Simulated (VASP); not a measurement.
# Pt (Fm-3m) in VASP: relaxation of cell and atoms with PBE

Aim: the relaxation of cell and atoms of Pt with PBE.

Program: VASP 6.6.1. These are calculated values, not measurements. Logs are shortened: lines on timing, memory, paths and dates and some standing lists are left out, and cuts for length are marked.

## Step 1: The cell of the first run

The structure is cubic, space group Fm-3m (No. 225). Conventional cell: a = 3.924 Å, b = 3.924 Å, c = 3.924 Å, α = 90.00°, β = 90.00°, γ = 90.00°. Within 3.7 Å of Pt (site symmetry m-3m) lie 12 Pt at 2.77 Å.

## Step 2: Relaxation of cell and atoms, PBE

File INCAR:

```
SYSTEM = Pt
ALGO = Fast
EDIFF = 1E-6
EDIFFG = -0.01
ENCUT = 600
GGA = PE
IBRION = 2
ISIF = 3
ISMEAR = 1
LASPH = .True.
LCHARG = .False.
LREAL = .False.
LWAVE = .False.
NELM = 80
NSW = 80
PREC = Accurate
SIGMA = 0.1
```

File KPOINTS:

```
k-points
0
Gamma
  18 18 8
  0 0 0
```

File POSCAR:

```
Pt
1.0
    2.7746870094      0.0000000000      0.0000000000
   -1.3873435047      2.4029494377      0.0000000000
    0.0000000000      0.0000000000      6.7965673689
Pt
3
Direct
    0.0000000000      0.0000000000      0.0000000000
    0.3333333333      0.6666666667      0.3333333333
    0.6666666667      0.3333333333      0.6666666667
```

Potentials or basis: VASP PAW PBE potentials, release 64 (Pt).

Launch:

```console
> cat potpaw_PBE.64/Pt/POTCAR > POTCAR
> mpirun -np 1 vasp_std > vasp.out
```

OUTCAR:

```text
SYSTEM = Pt
   EDIFF = 1E-6
   EDIFFG = -0.01
   ENCUT = 600
   GGA = PE
   IBRION = 2
   ISIF = 3
   ISMEAR = 1
   LASPH = .True.
   LREAL = .False.
   NELM = 80
   NSW = 80
   PREC = Accurate

 ion  position               nearest neighbor table
   1  0.000  0.000  0.000-   2 2.77   3 2.77   3 2.77   2 2.77   3 2.77   2 2.77
   2  0.333  0.667  0.333-   1 2.77   1 2.77   1 2.77   3 2.77   3 2.77   3 2.77
   3  0.667  0.333  0.667-   1 2.77   1 2.77   1 2.77   2 2.77   2 2.77   2 2.77

  LATTYP: Found a hexagonal cell.
 ALAT       =     2.7746870094
 C/A-ratio  =     2.4494897428

  Lattice vectors:

 A1 = (   2.7746870094,   0.0000000000,   0.0000000000)
 A2 = (  -1.3873435047,   2.4029494377,   0.0000000000)
 A3 = (   0.0000000000,   0.0000000000,   6.7965673689)

Analysis of symmetry for initial positions (statically):
=====================================================================
 Subroutine PRICEL returns following result:

  LATTYP: Found a face centered cubic cell.
 ALAT       =     3.9239999996

  Lattice vectors:

 A1 = (   1.3873435046,  -0.8009831458,   2.2655224561)
 A2 = (  -0.0000000001,   1.6019662919,   2.2655224561)
 A3 = (  -1.3873435044,  -0.8009831461,   2.2655224568)

   3 primitive cells build up your supercell.

 Routine SETGRP: Setting up the symmetry group for a
 hexagonal supercell.

 Subroutine GETGRP returns: Found 12 space group operations
 (whereof 12 operations were pure point group operations)
 out of a pool of 24 trial point group operations.

The static configuration has the point symmetry D_3d.

Analysis of symmetry for dynamics (positions and initial velocities):
=====================================================================
 Subroutine PRICEL returns following result:

  LATTYP: Found a face centered cubic cell.
 ALAT       =     3.9239999996

  Lattice vectors:

 A1 = (   1.3873435046,  -0.8009831458,   2.2655224561)
 A2 = (  -0.0000000001,   1.6019662919,   2.2655224561)
 A3 = (  -1.3873435044,  -0.8009831461,   2.2655224568)

   3 primitive cells build up your supercell.

 Routine SETGRP: Setting up the symmetry group for a
 hexagonal supercell.

 Subroutine GETGRP returns: Found 12 space group operations
 (whereof 12 operations were pure point group operations)
 out of a pool of 24 trial point group operations.

The dynamic configuration has the point symmetry D_3d.

 Subroutine INISYM returns: Found 12 space group operations
 (whereof 12 operations are pure point group operations),
 and found     3 'primitive' translations

----------------------------------------------------------------------------------------

                                     Primitive cell

  volume of cell :      15.1052

  direct lattice vectors                    reciprocal lattice vectors
     1.387343505 -0.800983146  2.265522456     0.360401010 -0.208077620  0.147133096
    -0.000000000  1.601966292  2.265522456     0.000000000  0.416155240  0.147133096
    -1.387343504 -0.800983146  2.265522457    -0.360401010 -0.208077620  0.147133096

  length of vectors
     2.774687009  2.774687009  2.774687010     0.441399288  0.441399288  0.441399288

  position of ions in fractional coordinates (direct lattice)
     0.000000000  0.000000000  0.000000000

  ion indices of the primitive-cell ions
   primitive index   ion index
                 1           1

----------------------------------------------------------------------------------------

 KPOINTS: k-points

Automatic generation of k-mesh.
 Grid dimensions read from file:
 generate k-points for:   18   18    8

 Generating k-lattice:

  Cartesian coordinates                     Fractional coordinates (reciprocal lattice)
     0.020022278  0.011559868  0.000000000     0.055555556 -0.000000000  0.000000000
     0.000000000  0.023119736  0.000000000     0.000000000  0.055555556  0.000000000
     0.000000000  0.000000000  0.018391637     0.000000000  0.000000000  0.125000000

  Length of vectors
     0.023119736  0.023119736  0.018391637

  Shift w.r.t. Gamma in fractional coordinates (k-lattice)
     0.000000000  0.000000000  0.000000000

 Subroutine IBZKPT returns following result:
 ===========================================

 Found    266 irreducible k-points:

 Following reciprocal coordinates:
            Coordinates               Weight
  0.000000  0.000000  0.000000      1.000000
  0.055556  0.000000  0.000000      6.000000
  0.111111  0.000000  0.000000      6.000000
  0.166667 -0.000000  0.000000      6.000000
  0.222222 -0.000000  0.000000      6.000000
  0.277778  0.000000  0.000000      6.000000
[... 16 lines left out ...]
  0.333333  0.111111  0.000000     12.000000
  0.388889  0.111111  0.000000     12.000000
 [... further k-points ...]
   k-points           NKPTS =    266   k-points in BZ     NKDIM =    266   number of bands    NBANDS=     19
   number of dos      NEDOS =    301   number of ions     NIONS =      3
   total plane-waves  NPLWV =  31104
   dimension x,y,z NGX =    24 NGY =   24 NGZ =   54
   dimension x,y,z NGXF=    48 NGYF=   48 NGZF=  108
   ions per type =               3
   NGX,Y,Z   is equivalent  to a cutoff of  14.38, 14.38, 13.21 a.u.
   NGXF,Y,Z  is equivalent  to a cutoff of  28.76, 28.76, 26.42 a.u.
 SYSTEM =  Pt
   PREC   = accura    normal or accurate (medium, high low for compatibility)
   ISTART =      0    job   : 0-new  1-cont  2-samecut
   ICHARG =      2    charge: 1-file 2-atom 10-const
   ISPIN  =      1    spin polarized calculation?
   LNONCOLLINEAR =      F non collinear calculations
   LSORBIT =      F    spin-orbit coupling
   LASPH  =      T    aspherical Exc in radial PAW
   ENCUT  =  600.0 eV  44.10 Ry    6.64 a.u.   5.54  5.54 13.57*2*pi/ulx,y,z
   NELM   =     80;   NELMIN=  2; NELMDL= -5     # of ELM steps
   EDIFF  = 0.1E-05   stopping-criterion for ELM
   LREAL  =      F    real-space projection
   EDIFFG = -.1E-01   stopping-criterion for IOM
   NSW    =     80    number of steps for IOM
   IBRION =      2    ionic relax: 0-MD 1-quasi-New 2-CG
   NFREE  =      1    steps in history (QN), initial steepest desc. (CG)
   ISIF   =      3    stress and relaxation
   ISYM   =      2    0-nonsym 1-usesym 2-fastsym
   POTIM  = 0.5000    time-step for ionic-motion
   TEBEG  =    0.0;   TEEND  =   0.0 temperature during run
   PSTRESS=    0.0 pullay stress
   NELECT =      30.0000    total number of electrons
   NUPDOWN=      -1.0000    fix difference up-down
   EMIN   =  10.00;   EMAX   =-10.00  energy-range for DOS
   EFERMI =   0.00;   METHOD = LEGACY
   ISMEAR =     1;   SIGMA  =   0.10  broadening in eV -4-tet -1-fermi 0-gaus
   EFERMI_NEDOS =   21; number of points for ismear=-14 and -15
   IALGO  =     68    algorithm
   IMIX   =      4    mixing-type and parameters
     AMIX     =   0.40;   BMIX     =  1.00
     AMIX_MAG =   1.60;   BMIX_MAG =  1.00
  volume/ion in A,a.u.               =      15.11       101.94
  Fermi-wavevector in a.u.,A,eV,Ry     =   1.426809  2.696278 27.698520  2.035784
  Thomas-Fermi vector in A             =   2.547046
   LORBIT       =      0    0 simple, 1 ext, 2 COOP (PROOUT), +10 PAW based schemes
   GGA     = PE    functional components
   LHFCALC =     F    Hartree Fock is set to
   AEXX    =    0.0000 exact exchange contribution
   IVDW    =     0    specifies the selected vdW correction
   LEPSILON=     F    determine dielectric tensor
   LRPA    =     F    only Hartree local field effects (RPA)
 conjugate gradient relaxation of ions
 non-spin polarized calculation
 RMM-DIIS sequential band-by-band and
 Methfessel and Paxton  Order N= 1 SIGMA  =   0.10
  energy-cutoff  :      600.00
  volume of cell :       45.32
 maximum number of plane-waves:      1547
 NGX is ok and might be reduce to    24

--------------------------------------- Ionic step        1  -------------------------------------------

 number of electron      30.0000002 magnetization

 Free energy of the ion-electron system (eV)
  ---------------------------------------------------
  ext. energy  EPLUGINS =         0.00000000
  ---------------------------------------------------
  free energy    TOTEN  =       -18.24742123 eV

  energy without entropy =      -18.24575957  energy(sigma->0) =      -18.24686734

------------------------ aborting loop because EDIFF is reached ----------------------------------------

  FORCE on cell =-STRESS in cart. coord.  units (eV):
  Direction    XX          YY          ZZ          XY          YZ          ZX
  --------------------------------------------------------------------------------------
  -------------------------------------------------------------------------------------
  Total        2.5308954      2.5308954      2.5592271     -0.0000000     -0.0000000      0.0000000
  in kB       89.4821717     89.4821717     90.4838649     -0.0000000     -0.0000000      0.0000000
  external PRESSURE =      89.8160694 kB  Pullay stress =       0.0000000 kB
[... 22 lines left out ...]
  energy  without entropy=      -18.2457595717  energy(sigma->0) =      -18.24686734

--------------------------------------- Ionic step        2  -------------------------------------------

 number of electron      30.0000004 magnetization

 E-fermi :   9.0656     XC(G=0): -12.7682

 val. band max:        9.0655379536   @ k =   0.3333   0.1111   0.3750
 cond. band min:       9.0659564521   @ k =   0.2778   0.1111   0.5000
 fundamental gap:      0.0004184985
 Fermi energy:         9.0656217008

 k-point     1 :       0.0000    0.0000    0.0000
  band No.  band energies     occupation
      1       0.1569      2.00000
      2       2.7015      2.00000
      3       2.7015      2.00000
      4       5.9666      2.00000
      5       5.9693      2.00000
      6       5.9693      2.00000
[... 11 lines left out ...]
     18       8.3998      2.00000
     19      18.5066      0.00000
[... 577 lines left out ...]
  energy  without entropy=      -18.2867833212  energy(sigma->0) =      -18.28794745

--------------------------------------- Ionic step        4  -------------------------------------------

 number of electron      29.9999998 magnetization

 Free energy of the ion-electron system (eV)
  ---------------------------------------------------
  ext. energy  EPLUGINS =         0.00000000
  ---------------------------------------------------
  free energy    TOTEN  =       -18.28857597 eV

  energy without entropy =      -18.28683213  energy(sigma->0) =      -18.28799469

 E-fermi :  10.6060     XC(G=0): -13.2832

 val. band max:       10.6050975846   @ k =   0.2778   0.0556   0.3750
 cond. band min:      10.6069257778   @ k =   0.5000   0.0000   0.0000
 fundamental gap:      0.0018281933
 Fermi energy:        10.6059556479

 k-point     1 :       0.0000    0.0000    0.0000
  band No.  band energies     occupation
      1       0.7789      2.00000
      2       3.4490      2.00000
      3       3.4490      2.00000
      4       7.0290      2.00000
      5       7.0290      2.00000
      6       7.0290      2.00000
[... 11 lines left out ...]
     18       9.8294      2.00000
     19      20.6793      0.00000
[... 536 lines left out ...]
  FREE ENERGIE OF THE ION-ELECTRON SYSTEM (eV)
  ---------------------------------------------------
  free  energy   TOTEN  =       -18.2885759746 eV

  energy  without entropy=      -18.2868321313  energy(sigma->0) =      -18.28799469

 reached required accuracy - stopping structural energy minimisation
```

Wall time 5.8 min (1 thread of AMD EPYC 9R45 (Zen 5), shared host); peak memory 0.33 GiB.

Results:

```yaml
Free_energy: -18.2886 eV
Relaxed_volume: 15.61 Å³/atom
Relaxed_cell: a = 2.805 Å, b = 2.805 Å, c = 6.872 Å, α = 90.00°, β = 90.00°, γ = 120.00°
Space_group_after_relaxing_to_0.1_Å: Fm-3m (No. 225)
Energy_gained_by_relaxing: 13.7 meV/atom
Ionic_steps: 4
Pressure_after_relaxing: 0.0 GPa
Band_gap_on_the_k_mesh: zero (bands 15 and 16 overlap by 1.83 eV)
```

Step by step:
```tsv
step	energy change (eV)	largest force (eV/Å)	pressure (GPa)	volume (Å³)
1	0.0000	0.0000	8.98	45.32
2	0.2098	0.0000	-17.12	51.10
3	-0.0411	0.0000	-0.27	46.89
4	-0.0412	0.0000	-0.01	46.84
```

Final structure:
```yaml
crystal:
  lattice:
    - [2.80529, 0.00000, 0.00000]
    - [-1.40265, 2.42945, 0.00000]
    - [0.00000, 0.00000, 6.87237]
  atoms:
    - { symbol: Pt, position: [0.00000, 0.00000, 0.00000] }
    - { symbol: Pt, position: [0.33333, 0.66667, 0.33333] }
    - { symbol: Pt, position: [0.66667, 0.33333, 0.66667] }
```

Levels at points of the mesh, in eV from the Fermi level:
```tsv
k point	band 11	band 12	band 13	band 14	band 15	band 16	band 17	band 18	band 19
(0.00, 0.00, 0.00)	-3.09	-3.09	-1.54	-1.54	-0.78	-0.78	-0.78	-0.78	10.07
(0.50, 0.00, 0.00)	0.00	0.09	0.09	0.46	0.46	1.85	2.42	2.42	6.26
(0.00, 0.00, 0.50)	-3.27	-1.64	-1.64	-1.64	-1.64	-0.33	0.04	0.04	5.58
(0.50, 0.00, 0.50)	-1.09	-0.33	0.03	0.04	0.23	0.23	2.97	2.97	5.58
```

Caveat: spin-orbit coupling is left out, which moves the levels of the heavy elements.
